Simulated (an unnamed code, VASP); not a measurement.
Given: the input of a run of VASP 6.6.1 on CuI.

INCAR

```
SYSTEM = CuI
  ALGO = Normal
  EDIFF = 1E-6
  ENCUT = 520
  GGA = PE
  ISIF = 2
  ISMEAR = -1
  LASPH = .TRUE.
  LCHARG = .FALSE.
  LREAL = .FALSE.
  LWAVE = .FALSE.
  NBANDS = 16
  NELM = 100
  PREC = Accurate
  SIGMA = 0.05
```

The input KPOINTS:

```
k-points
0
G
  8 8 8
  0 0 0
```

Contents of POSCAR:

```
CuI
1.0
    0.0000000000      2.8620890000      2.8620890000
    2.8620890000      0.0000000000      2.8620890000
    2.8620890000      2.8620890000      0.0000000000
I Cu
1 1
Direct
    0.4870520000      0.5173810000      0.4953980000
   -0.0090840000     -0.0015310000      0.0024350000
```

Potentials or basis: VASP PAW PBE potentials, release 64 (I, Cu).

Launch:

```sh
$ cat potpaw_PBE.64/I/POTCAR potpaw_PBE.64/Cu/POTCAR > POTCAR
$ mpirun -np 1 vasp_std > vasp.out
```

Task: Translate it to the unnamed code. Potentials there: unnamed-code PAW.

Result: As run (the cutoff follows the program's own potentials):

The input input.yaml:

```yaml
crystal:
  lattice:
    - [0.0, 2.862089, 2.862089]
    - [2.862089, 0.0, 2.862089]
    - [2.862089, 2.862089, 0.0]
  atoms:
    - { symbol: I, position: [0.487052, 0.517381, 0.495398] }
    - { symbol: Cu, position: [-0.009084, -0.001531, 0.002435] }
hamiltonian:
  xc: pbe
  pseudopotentials: { kind: paw }
kpoints:
  mp_grid: { grid: [8, 8, 8] }
scf:
  occupations: { method: fermi_dirac, width: 0.05 }
output:
  forces: true
  stress: true
  eigenvalues: true
```

Potentials or basis: unnamed-code PAW.

The run is started by

```console
$ dft run input.yaml --threads 2 --pin off --max-ram 5120MiB --backend cpu --events-out ev --progress --plain --runs-dir out
```

Both were run:

|  | VASP | unnamed code | unnamed code less VASP |
| --- | --- | --- | --- |
| gap on the k mesh at the Fermi level (eV) | none | none | - |
| pressure (GPa) | 0.5 | 0.4 | -0.08 |

A gap of «none» marks a metal or a gap that the smearing closes. The functional is the same, so the differences come from potentials, cutoffs and numerics. VASP's potentials hold 18 valence electrons a cell and the unnamed code's 36, so a difference there can come from the potentials and not from the codes.

Spin-orbit coupling is off throughout.

Cost of the runs:

- unnamed code: 11 s of wall time on 2 threads of an Arm Neoverse V1, started by `dft run input.yaml --threads 2 --pin off --max-ram 5120MiB --backend cpu --events-out ev --progress --plain --runs-dir out`.

Each run was timed once on a host shared with other jobs, which can slow it. A run may also have computed things that aren't shown. The unnamed code was a development build. These times show the scale of the cost.
